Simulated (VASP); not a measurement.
# N (P6_3/mmc) in VASP: further runs

N is run at these levels: PBEsol; tasks: single point.

Everything below comes from runs of VASP 6.6.1. Logs are shortened: lines on timing, memory, paths and dates and some standing lists are left out, and cuts for length are marked.

## 1. The cell of the first run

It takes space group P6_3/mmc (No. 194, hexagonal). Conventional cell: a = 4.367 Å, b = 4.367 Å, c = 6.977 Å, α = 90.00°, β = 90.00°, γ = 120.00°. Within 1.5 Å of N (site symmetry 3m) lie 1 N at 1.10 Å.

## 2. Single point, PBEsol (strain along c alone, the other axes held: -6.0 %, then relaxed in part)

File INCAR:

```
PREC     = Accurate       # precision mode
ENCUT    = 520            # plane-wave cutoff, eV
EDIFF    = 1E-6           # SCF threshold, eV
ISMEAR   = 0              # smearing method
SIGMA    = 0.02           # smearing width, eV
LREAL    = False          # projectors in reciprocal space
LASPH    = True           # aspherical terms in the spheres
NELM     = 100            # most SCF steps
ALGO     = Normal         # electronic algorithm
ISIF     = 2              # what is computed and relaxed
LWAVE    = False          # write WAVECAR
LCHARG   = False          # write CHGCAR
GGA      = PS             # functional
NBANDS   = 18             # bands
```

File KPOINTS:

```
Automatic mesh
0
Gamma
  6 6 4
```

File POSCAR:

```
N
1.0
    4.3671061469      0.0000000000      0.0000000000
   -2.1835530734      3.7820248642      0.0000000000
    0.0000000000      0.0000000000      6.9765725705
N
4
Direct
    0.3333333333      0.6666666667      0.3288344291
    0.3333333333      0.6666666667      0.1711655709
    0.6666666667      0.3333333333      0.8288344291
    0.6666666667      0.3333333333      0.6711655709
```

Potentials or basis: VASP PAW PBE potentials, release 64 (N).

Started as:

```console
$ cat potpaw_PBE.64/N/POTCAR > POTCAR
$ mpirun -np 1 vasp_std > vasp.out
```

OUTCAR:

```text
PREC = Accurate
   ENCUT = 520
   EDIFF = 1E-6
   ISMEAR = 0
   LREAL = False
   LASPH = True
   NELM = 100
   ISIF = 2
   GGA = PS

 ion  position               nearest neighbor table
   1  0.333  0.667  0.329-   2 1.10
   2  0.333  0.667  0.171-   1 1.10
   3  0.667  0.333  0.829-   4 1.10
   4  0.667  0.333  0.671-   3 1.10

  LATTYP: Found a hexagonal cell.
 ALAT       =     4.3671061469
 C/A-ratio  =     1.5975275928

  Lattice vectors:

 A1 = (   4.3671061469,   0.0000000000,   0.0000000000)
 A2 = (  -2.1835530734,   3.7820248642,   0.0000000000)
 A3 = (   0.0000000000,   0.0000000000,   6.9765725705)

Analysis of symmetry for initial positions (statically):
=====================================================================
 Subroutine PRICEL returns:
 Original cell was already a primitive cell.

 Routine SETGRP: Setting up the symmetry group for a
 hexagonal supercell.

 Subroutine GETGRP returns: Found 24 space group operations
 (whereof 12 operations were pure point group operations)
 out of a pool of 24 trial point group operations.

The static configuration has the point symmetry D_3d.
 The point group associated with its full space group is D_6h.

Analysis of symmetry for dynamics (positions and initial velocities):
=====================================================================
 Subroutine PRICEL returns:
 Original cell was already a primitive cell.

 Routine SETGRP: Setting up the symmetry group for a
 hexagonal supercell.

 Subroutine GETGRP returns: Found 24 space group operations
 (whereof 12 operations were pure point group operations)
 out of a pool of 24 trial point group operations.

The dynamic configuration has the point symmetry D_3d.
 The point group associated with its full space group is D_6h.

 Subroutine INISYM returns: Found 24 space group operations
 (whereof 12 operations are pure point group operations),
 and found     1 'primitive' translations

----------------------------------------------------------------------------------------

                                     Primitive cell

  volume of cell :     115.2286

  direct lattice vectors                    reciprocal lattice vectors
     4.367106147  0.000000000  0.000000000     0.228984588  0.132204313  0.000000000
    -2.183553073  3.782024864  0.000000000     0.000000000  0.264408627  0.000000000
     0.000000000  0.000000000  6.976572571     0.000000000  0.000000000  0.143336859

  length of vectors
     4.367106147  4.367106147  6.976572571     0.264408627  0.264408627  0.143336859

  position of ions in fractional coordinates (direct lattice)
     0.333333333  0.666666667  0.328834429
     0.333333333  0.666666667  0.171165571
     0.666666667  0.333333333  0.828834429
     0.666666667  0.333333333  0.671165571

  ion indices of the primitive-cell ions
   primitive index   ion index
                 1           1
                 2           2
                 3           3
                 4           4

----------------------------------------------------------------------------------------

 KPOINTS: Automatic mesh

Automatic generation of k-mesh.
 Grid dimensions read from file:
 generate k-points for:    6    6    4

 Generating k-lattice:

  Cartesian coordinates                     Fractional coordinates (reciprocal lattice)
     0.038164098  0.022034052  0.000000000     0.166666667  0.000000000  0.000000000
     0.000000000  0.044068104  0.000000000     0.000000000  0.166666667  0.000000000
     0.000000000  0.000000000  0.035834215     0.000000000  0.000000000  0.250000000

  Length of vectors
     0.044068104  0.044068104  0.035834215

  Shift w.r.t. Gamma in fractional coordinates (k-lattice)
     0.000000000  0.000000000  0.000000000

 Subroutine IBZKPT returns following result:
 ===========================================

 Found     21 irreducible k-points:

 Following reciprocal coordinates:
            Coordinates               Weight
  0.000000  0.000000  0.000000      1.000000
  0.166667 -0.000000  0.000000      6.000000
  0.333333  0.000000  0.000000      6.000000
  0.500000 -0.000000  0.000000      3.000000
  0.166667  0.166667  0.000000      6.000000
  0.333333  0.166667  0.000000     12.000000
[... 13 lines left out ...]
  0.333333  0.166667  0.500000     12.000000
  0.333333  0.333333  0.500000      2.000000
   k-points           NKPTS =     21   k-points in BZ     NKDIM =     21   number of bands    NBANDS=     18
   number of dos      NEDOS =    301   number of ions     NIONS =      4
   total plane-waves  NPLWV =  55296
   dimension x,y,z NGX =    32 NGY =   32 NGZ =   54
   dimension x,y,z NGXF=    64 NGYF=   64 NGZF=  108
   ions per type =               4
   NGX,Y,Z   is equivalent  to a cutoff of  12.18, 12.18, 12.87 a.u.
   NGXF,Y,Z  is equivalent  to a cutoff of  24.36, 24.36, 25.74 a.u.
 SYSTEM =  unknown system
   PREC   = accura    normal or accurate (medium, high low for compatibility)
[... 95 lines left out ...]
      1     -25.5957      2.00000
      2     -25.5892      2.00000
      3     -10.7146      2.00000
      4     -10.5122      2.00000
      5      -9.0916      2.00000
      6      -8.9938      2.00000
[... 10 lines left out ...]
     17       5.8095      0.00000
     18       6.8064      0.00000

 k-point     5 :       0.1667    0.1667    0.0000
  band No.  band energies     occupation
      1     -25.6020      2.00000
      2     -25.5886      2.00000
      3     -10.8337      2.00000
      4     -10.4182      2.00000
      5      -8.9881      2.00000
      6      -8.9740      2.00000
[... 10 lines left out ...]
     17       6.6009      0.00000
     18       6.6259      0.00000

 k-point     6 :       0.3333    0.1667    0.0000
  band No.  band energies     occupation
      1     -25.5957      2.00000
      2     -25.5891      2.00000
      3     -10.7162      2.00000
      4     -10.5106      2.00000
      5      -9.0663      2.00000
      6      -8.9927      2.00000
[... 10 lines left out ...]
     17       5.7636      0.00000
     18       7.0884      0.00000

 k-point     7 :       0.3333    0.3333    0.0000
  band No.  band energies     occupation
      1     -25.5915      2.00000
      2     -25.5915      2.00000
      3     -10.6091      2.00000
      4     -10.6091      2.00000
      5      -9.0610      2.00000
      6      -8.9878      2.00000
[... 10 lines left out ...]
     17       5.6695      0.00000
     18       7.1835      0.00000

 k-point     8 :       0.0000    0.0000    0.2500
  band No.  band energies     occupation
      1     -25.6071      2.00000
      2     -25.5929      2.00000
      3     -10.8858      2.00000
      4     -10.4520      2.00000
      5      -8.8678      2.00000
      6      -8.8678      2.00000
[... 10 lines left out ...]
     17       6.2140      0.00000
     18       9.1604      0.00000
[... 166 lines left out ...]
     17       7.8382      0.00000
     18       7.8382      0.00000

 k-point    17 :       0.3333    0.0000    0.5000
  band No.  band energies     occupation
      1     -25.5944      2.00000
      2     -25.5944      2.00000
      3     -10.6470      2.00000
      4     -10.6470      2.00000
      5      -8.9600      2.00000
      6      -8.9600      2.00000
[... 10 lines left out ...]
     17       6.5695      0.00000
     18       6.5695      0.00000

 k-point    18 :       0.5000   -0.0000    0.5000
  band No.  band energies     occupation
      1     -25.5925      2.00000
      2     -25.5925      2.00000
      3     -10.6325      2.00000
      4     -10.6325      2.00000
      5      -8.9993      2.00000
      6      -8.9993      2.00000
[... 10 lines left out ...]
     17       5.5862      0.00000
     18       5.5862      0.00000

 k-point    19 :       0.1667    0.1667    0.5000
  band No.  band energies     occupation
      1     -25.5953      2.00000
      2     -25.5953      2.00000
      3     -10.6541      2.00000
      4     -10.6541      2.00000
      5      -8.9325      2.00000
      6      -8.9325      2.00000
[... 10 lines left out ...]
     17       7.0086      0.00000
     18       7.0086      0.00000

 k-point    20 :       0.3333    0.1667    0.5000
  band No.  band energies     occupation
      1     -25.5925      2.00000
      2     -25.5925      2.00000
      3     -10.6323      2.00000
      4     -10.6323      2.00000
      5      -8.9802      2.00000
      6      -8.9802      2.00000
[... 10 lines left out ...]
     17       5.9413      0.00000
     18       5.9413      0.00000

 k-point    21 :       0.3333    0.3333    0.5000
  band No.  band energies     occupation
      1     -25.5915      2.00000
      2     -25.5915      2.00000
      3     -10.6247      2.00000
      4     -10.6247      2.00000
      5      -8.9648      2.00000
      6      -8.9648      2.00000
[... 10 lines left out ...]
     17       5.4637      0.00000
     18       5.4637      0.00000

------------------------ aborting loop because EDIFF is reached ----------------------------------------

  FORCE on cell =-STRESS in cart. coord.  units (eV):
  Direction    XX          YY          ZZ          XY          YZ          ZX
  --------------------------------------------------------------------------------------
  -------------------------------------------------------------------------------------
  Total       -0.0441791     -0.0441791      4.0014002     -0.0000000      0.0000000      0.0000000
  in kB       -0.6142812     -0.6142812     55.6368233     -0.0000000      0.0000000      0.0000000
  external PRESSURE =      18.1360870 kB  Pullay stress =       0.0000000 kB

 VOLUME and BASIS-vectors are now :
 -----------------------------------------------------------------------------
  energy-cutoff  :      520.00
  volume of cell :      115.23
      direct lattice vectors                 reciprocal lattice vectors
     4.367106147  0.000000000  0.000000000     0.228984588  0.132204313  0.000000000
    -2.183553073  3.782024864  0.000000000     0.000000000  0.264408627  0.000000000
     0.000000000  0.000000000  6.976572571     0.000000000  0.000000000  0.143336859

 POSITION                                       TOTAL-FORCE (eV/Angst)
 -----------------------------------------------------------------------------------
     -0.00000      2.52135      2.29414         0.000000      0.000000      1.868908
     -0.00000      2.52135      1.19415         0.000000      0.000000     -1.868908
      2.18355      1.26067      5.78242         0.000000     -0.000000      1.868908
      2.18355      1.26067      4.68244        -0.000000     -0.000000     -1.868908
 -----------------------------------------------------------------------------------
    total drift:                               -0.000000      0.000000      0.000000

  FREE ENERGIE OF THE ION-ELECTRON SYSTEM (eV)
  ---------------------------------------------------
  free  energy   TOTEN  =       -34.1226657460 eV

  energy  without entropy=      -34.1226657460  energy(sigma->0) =      -34.12266575
```

Run time: 21 s. Hardware: 1 thread of AMD EPYC 9R45 (Zen 5), shared host; peak memory 0.18 GiB.

What came out:

| Property | Result |
| --- | --- |
| Free energy | -34.1227 eV |
| Pressure | 1.8 GPa |
| Largest force | 1.869 eV/Å |
| Band gap on the k mesh | 7.15 eV (least direct gap 7.45 eV) |

Forces on the atoms (eV/Å):
```
N    0.000  0.000  1.869
N    0.000  0.000 -1.869
N    0.000  0.000  1.869
N    0.000  0.000 -1.869
```

Caveat: the cell differs from its parent crystal (strain along c alone, the other axes held: -6.0 %, then relaxed in part); the standard files for N, O and F lose accuracy on very short bonds; the stress differs along the axes, from -0 to 6 GPa; this functional lacks dispersion, which holds the molecules together, so the pressure and a relaxed volume are unreliable; the PAW data sets were made with another functional, which shifts forces and pressure a little. A k mesh can miss the band edges.

## 3. Single point, PBEsol (strain along c alone, the other axes held: -4.0 %, then relaxed in part)

INCAR, as its differences from that of step 2:

```diff
@@ -7,3 +7,3 @@
 LASPH    = True           # aspherical terms in the spheres
-NELM     = 100            # most SCF steps
+NELM     = 60             # most SCF steps
 ALGO     = Normal         # electronic algorithm
```

KPOINTS is that of step 2.

File POSCAR:

```
N
1.0
    4.3671061469      0.0000000000      0.0000000000
   -2.1835530734      3.7820248642      0.0000000000
    0.0000000000      0.0000000000      7.1250102848
N
4
Direct
    0.3333333333      0.6666666667      0.3271942710
    0.3333333333      0.6666666667      0.1728057290
    0.6666666667      0.3333333333      0.8271942710
    0.6666666667      0.3333333333      0.6728057290
```

Potentials or basis: VASP PAW PBE potentials, release 64 (N).

Started as:

```console
$ cat potpaw_PBE.64/N/POTCAR > POTCAR
$ mpirun -np 1 vasp_std > vasp.out
```

It took 20 s on 1 thread of AMD EPYC 9R45 (Zen 5), shared host; peak memory 0.18 GiB.

The run converged. Its results:

| Item | Value |
| --- | --- |
| Free energy | -34.1239 eV |
| Pressure | 1.7 GPa |
| Largest force | 1.868 eV/Å |
| Band gap on the k mesh | 7.22 eV (least direct gap 7.49 eV) |

Forces on the atoms (eV/Å):
```
N    0.000  0.000  1.868
N    0.000  0.000 -1.868
N    0.000  0.000  1.868
N    0.000  0.000 -1.868
```

Stress tensor (GPa, compression positive):
```
-0.08  0.00  0.00
 0.00 -0.08  0.00
 0.00  0.00  5.41
```

Levels at points of the mesh, in eV from the valence-band top:
| k point | band 7 | band 8 | band 9 | band 10 | band 11 | band 12 | band 13 | band 14 |
| --- | --- | --- | --- | --- | --- | --- | --- | --- |
| (0.00, 0.00, 0.00) | -1.75 | -1.75 | -0.88 | 0.00 | 7.82 | 7.82 | 8.25 | 8.25 |
| (0.50, 0.00, 0.00) | -1.89 | -1.76 | -0.46 | -0.18 | 7.33 | 7.58 | 7.93 | 8.34 |
| (0.00, 0.00, 0.50) | -1.79 | -1.79 | -0.41 | -0.41 | 8.02 | 8.02 | 8.02 | 8.02 |
| (0.50, 0.00, 0.50) | -1.83 | -1.83 | -0.35 | -0.35 | 7.63 | 7.63 | 7.94 | 7.94 |

Caveat: the cell differs from its parent crystal (strain along c alone, the other axes held: -4.0 %, then relaxed in part); the standard files for N, O and F lose accuracy on very short bonds; the stress differs along the axes, from -0 to 5 GPa; this functional lacks dispersion, which holds the molecules together, so the pressure and a relaxed volume are unreliable; the PAW data sets were made with another functional, which shifts forces and pressure a little. A k mesh can miss the band edges.

## 4. Single point, PBEsol (strain along c alone, the other axes held: -2.0 %, then relaxed in part)

File INCAR:

```
SYSTEM = N
PREC = Accurate
ENCUT = 520
EDIFF = 1E-6
ISMEAR = 0
SIGMA = 0.02
LREAL = .FALSE.
LASPH = .TRUE.
NELM = 100
ALGO = Normal
ISIF = 2
LWAVE = .FALSE.
LCHARG = .FALSE.
GGA = PS
NBANDS = 18
```

File KPOINTS:

```
Automatic mesh
0
G
  6 6 4
  0 0 0
```

File POSCAR:

```
N
1.0
    4.3671061469      0.0000000000      0.0000000000
   -2.1835530734      3.7820248642      0.0000000000
    0.0000000000      0.0000000000      7.2734479990
N
4
Direct
    0.3333333333      0.6666666667      0.3256165305
    0.3333333333      0.6666666667      0.1743834695
    0.6666666667      0.3333333333      0.8256165305
    0.6666666667      0.3333333333      0.6743834695
```

Started as:

```console
$ cat potpaw_PBE.64/N/POTCAR > POTCAR
$ mpirun -np 1 vasp_std > vasp.out
```

Wall time 20 s (1 thread of AMD EPYC 9R45 (Zen 5), shared host); peak memory 0.19 GiB.

It converged, with:

- Free energy: -34.1245 eV
- Pressure: 1.7 GPa
- Largest force: 1.876 eV/Å
- Band gap on the k mesh: 7.29 eV (least direct gap 7.53 eV)

Forces on the atoms (eV/Å):
```
N    0.000  0.000  1.876
N    0.000  0.000 -1.876
N    0.000  0.000  1.876
N    0.000  0.000 -1.876
```

Stress tensor (GPa, compression positive):
```
-0.09  0.00  0.00
 0.00 -0.09  0.00
 0.00  0.00  5.29
```

Levels at points of the mesh, in eV from the valence-band top:
| k point | band 6 | band 7 | band 8 | band 9 | band 10 | band 11 | band 12 | band 13 | band 14 | band 15 |
| --- | --- | --- | --- | --- | --- | --- | --- | --- | --- | --- |
| (0.00, 0.00, 0.00) | -1.79 | -1.72 | -1.72 | -0.81 | 0.00 | 7.88 | 7.88 | 8.26 | 8.26 | 9.86 |
| (0.50, 0.00, 0.00) | -1.92 | -1.85 | -1.74 | -0.42 | -0.16 | 7.37 | 7.65 | 7.94 | 8.34 | 11.23 |
| (0.00, 0.00, 0.50) | -1.75 | -1.75 | -1.75 | -0.38 | -0.38 | 8.06 | 8.06 | 8.06 | 8.06 | 10.08 |
| (0.50, 0.00, 0.50) | -1.93 | -1.80 | -1.80 | -0.31 | -0.31 | 7.66 | 7.66 | 7.98 | 7.98 | 11.89 |

Caveat: the cell differs from its parent crystal (strain along c alone, the other axes held: -2.0 %, then relaxed in part); the standard files for N, O and F lose accuracy on very short bonds; the stress differs along the axes, from -0 to 5 GPa; this functional lacks dispersion, which holds the molecules together, so the pressure and a relaxed volume are unreliable; the PAW data sets were made with another functional, which shifts forces and pressure a little. A k mesh can miss the band edges.

## 5. Summary

| cell | gap on the mesh (eV) | pressure (GPa) | largest force (eV/Å) |
| --- | --- | --- | --- |
| a = 4.367, b = 4.367, c = 6.977 Å, angles 90.0, 90.0, 120.0°, 4 atoms, atomic positions A | 7.15 | 1.8 | 1.87 |
| a = 4.367, b = 4.367, c = 7.125 Å, angles 90.0, 90.0, 120.0°, 4 atoms, atomic positions B | 7.22 | 1.7 | 1.87 |
| a = 4.367, b = 4.367, c = 7.273 Å, angles 90.0, 90.0, 120.0°, 4 atoms, atomic positions C | 7.29 | 1.7 | 1.88 |

Alike in all rows: task single point; level PBEsol; potentials or basis VASP PAW PBE potentials, release 64 (N); no spin polarisation; k mesh 6 × 6 × 4; cutoff (eV) 520; smearing gaussian 0.02 eV.

Caveats: the standard files for N, O and F lose accuracy on very short bonds; this functional lacks dispersion, which holds the molecules together, so the pressure and a relaxed volume are unreliable; the PAW data sets were made with another functional, which shifts forces and pressure a little; the stress differs along the axes, from -0 to 5 GPa (at least some runs); the stress differs along the axes, from -0 to 6 GPa (at least some runs).

Total energies depend on the potentials used, so only differences within one code and one set of settings carry meaning.
